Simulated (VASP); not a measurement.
# PaTe (R-3m) in VASP: notebook, part 2 of 2

VASP 6.6.1.

### 4 Single point, PBE+U, collinear spin

This run uses another cell than the first one, of 32.11 Å³/atom.

The input, INCAR:

```
SYSTEM = PaTe
ALGO = Fast ; EDIFF = 1E-6
ENCUT = 520 ; GGA = PE
ISIF = 2 ; ISMEAR = 0
ISPIN = 2 ; LASPH = .TRUE.
LCHARG = .FALSE. ; LDAU = .TRUE.
LDAUJ = 0 0 ; LDAUL = 3 -1
LDAUPRINT = 1 ; LDAUTYPE = 2
LDAUU = 3 0 ; LMAXMIX = 6
LORBIT = 11 ; LREAL = .FALSE.
LWAVE = .FALSE. ; MAGMOM = 0.5 0
NBANDS = 20 ; NELM = 150
PREC = Accurate ; SIGMA = 0.05
```

The input, KPOINTS:

```
k-points
0
G
  8 8 8
  0 0 0
```

The input, POSCAR:

```
PaTe
1.0
    2.1607633418      1.2475172971      3.9711519793
   -2.1607633418      1.2475172971      3.9711519793
    0.0000000000     -2.4950345940      3.9711519794
Pa Te
1 1
Direct
    0.5000000000      0.5000000000      0.5000000000
    0.0000000000      0.0000000000      0.0000000000
```

Potentials or basis: VASP PAW PBE potentials, release 64 (Pa, Te).

The run is started by

```bash
$ cat potpaw_PBE.64/Pa/POTCAR potpaw_PBE.64/Te/POTCAR > POTCAR
$ mpirun -np 1 vasp_std > vasp.out
```

OUTCAR:

```text
SYSTEM = PaTe
   EDIFF = 1E-6
   ENCUT = 520
   GGA = PE
   ISIF = 2
   ISMEAR = 0
   ISPIN = 2
   LASPH = .TRUE.
   LORBIT = 11
   LREAL = .FALSE.
   NELM = 150
   PREC = Accurate

 ion  position               nearest neighbor table
   1  0.500  0.500  0.500-   2 3.19   2 3.19   2 3.19   2 3.19   2 3.19   2 3.19
   2  0.000  0.000  0.000-   1 3.19   1 3.19   1 3.19   1 3.19   1 3.19   1 3.19

  LATTYP: Found a trigonal (rhomboedric) cell.
 ALAT       =     4.6899089190
 COS(alpha) =     0.5754629624

  Lattice vectors:

 A1 = (   2.1607633418,   1.2475172971,   3.9711519793)
 A2 = (  -2.1607633418,   1.2475172971,   3.9711519793)
 A3 = (   0.0000000000,  -2.4950345940,   3.9711519794)

Analysis of symmetry for initial positions (statically):
=====================================================================
 Subroutine PRICEL returns:
 Original cell was already a primitive cell.

 Routine SETGRP: Setting up the symmetry group for a
[... 244 lines left out ...]
      6       6.2228      1.00000
[... 1097 lines left out ...]
     19      13.2244      0.00000
     20      13.7504      0.00000

 [... further k-points ...]

------------------------ aborting loop because EDIFF is reached ----------------------------------------

  FORCE on cell =-STRESS in cart. coord.  units (eV):
  Direction    XX          YY          ZZ          XY          YZ          ZX
  --------------------------------------------------------------------------------------
  -------------------------------------------------------------------------------------
  Total       -0.6721956     -0.6721956     -0.5811670     -0.0000000      0.0000000      0.0000000
  in kB      -16.7681335    -16.7681335    -14.4973949     -0.0000000      0.0000000      0.0000000
  external PRESSURE =     -16.0112206 kB  Pullay stress =       0.0000000 kB

 VOLUME and BASIS-vectors are now :
 -----------------------------------------------------------------------------
  energy-cutoff  :      520.00
  volume of cell :       64.23
      direct lattice vectors                 reciprocal lattice vectors
     2.160763342  1.247517297  3.971151979     0.231399705  0.133598682  0.083938700
    -2.160763342  1.247517297  3.971151979    -0.231399705  0.133598682  0.083938700
     0.000000000 -2.495034594  3.971151979     0.000000000 -0.267197364  0.083938700

 POSITION                                       TOTAL-FORCE (eV/Angst)
 -----------------------------------------------------------------------------------
      0.00000      0.00000      5.95673         0.000000     -0.000000      0.000000
      0.00000      0.00000      0.00000        -0.000000      0.000000     -0.000000
 -----------------------------------------------------------------------------------
    total drift:                                0.000000     -0.000000      0.000000

  FREE ENERGIE OF THE ION-ELECTRON SYSTEM (eV)
  ---------------------------------------------------
  free  energy   TOTEN  =       -12.3502600966 eV

  energy  without entropy=      -12.3457563078  energy(sigma->0) =      -12.34800820

 total charge

# of ion       s       p       d       f       tot
--------------------------------------------------
    1        2.098   5.800   0.942   1.647  10.487
    2        1.336   2.095   0.060   0.000   3.491
--------------------------------------------------
tot          3.434   7.895   1.002   1.647  13.978

 magnetization (x)

# of ion       s       p       d       f       tot
--------------------------------------------------
    1        0.017   0.026   0.096   1.486   1.624
    2       -0.007  -0.052   0.012   0.000  -0.047
--------------------------------------------------
tot          0.010  -0.027   0.108   1.486   1.577
```

OSZICAR:

```text
N       E                     dE             d eps       ncg     rms          rms(c)
DAV:   1     0.158880147641E+03    0.15888E+03   -0.71984E+03  5200   0.851E+02
DAV:   2     0.832259606599E+01   -0.15056E+03   -0.14134E+03  5516   0.216E+02
DAV:   3    -0.976670276831E+01   -0.18089E+02   -0.17510E+02  6436   0.788E+01
[... 37 lines left out ...]
RMM:  41    -0.123502319935E+02    0.37440E-05   -0.18111E-04 10055   0.885E-02    0.209E-02
RMM:  42    -0.123502435439E+02   -0.11550E-04   -0.57175E-05  9533   0.422E-02    0.772E-03
RMM:  43    -0.123502570261E+02   -0.13482E-04   -0.20913E-05  8569   0.331E-02    0.115E-02
RMM:  44    -0.123502592590E+02   -0.22330E-05   -0.84474E-06  7662   0.221E-02    0.104E-02
RMM:  45    -0.123502600966E+02   -0.83757E-06   -0.29854E-06  6247   0.122E-02
   1 F= -.12350260E+02 E0= -.12348008E+02  d E =-.450379E-02  mag=     1.7502
```

stdout:

```text
POSCAR found type information on POSCAR PaTe
 POSCAR found :  2 types and       2 ions
 scaLAPACK will be used
 LDA part: xc-table for (Slater+PW92), standard interpolation
 POSCAR, INCAR and KPOINTS ok, starting setup
 FFT: planning ... GRIDC
 FFT: planning ... GRID_SOFT
 FFT: planning ... GRID
 WAVECAR not read
 entering main loop
WARNING in EDDRMM: call to ZHEGV failed, returncode =   8  4      9
WARNING in EDDRMM: call to ZHEGV failed, returncode =   6  3      8
WARNING in EDDRMM: call to ZHEGV failed, returncode =   6  3     12
```

Run time: 11 min. Hardware: 1 thread of Intel Xeon Platinum 8488C (Sapphire Rapids), shared host; peak memory 0.37 GiB.

Results:

```
Free energy                                           : -12.3503 eV
Pressure                                              : -1.6 GPa
Net moment                                            : 1.75 μB per cell
Site moments                                          : Pa +1.62; Te -0.05 μB
Valence electrons inside the program's atomic spheres : Pa 10.49; Te 3.49
```

Eigenvalues of the final occupation matrices:
| site | spin | trace | eigenvalues |
| --- | --- | --- | --- |
| site 1 f | 1 | 1.58 | 0.01 0.01 0.01 0.01 0.02 0.76 0.76 |
| site 1 f | 2 | 0.08 | 0.01 0.01 0.01 0.01 0.02 0.02 0.02 |

Caveat: spin-orbit coupling is left out, which moves the levels of the heavy elements; the U is typed as a test and isn't derived for this compound.

### 5 The runs side by side

| cell | gap on the mesh (eV) | pressure (GPa) | moment (μB) |
| --- | --- | --- | --- |
| a = 4.681 Å, angles 54.9°, 2 atoms | none | -1.2 | 1.73 |
| a = 4.675 Å, angles 54.9°, 2 atoms | none | -1.0 | 1.72 |
| a = 4.690 Å, angles 54.9°, 2 atoms | none | -1.6 | 1.75 |

Alike in all rows: task single point; level PBE+U; potentials or basis VASP PAW PBE potentials, release 64 (Pa, Te); spin collinear; Pa f U = 3.0 eV; k mesh 8 × 8 × 8; cutoff (eV) 520; smearing gaussian 0.05 eV.

Caveats: spin-orbit coupling is left out, which moves the levels of the heavy elements; the U is typed as a test and isn't derived for this compound.

Total energies depend on the potentials used, so only differences within one code and one set of settings carry meaning.
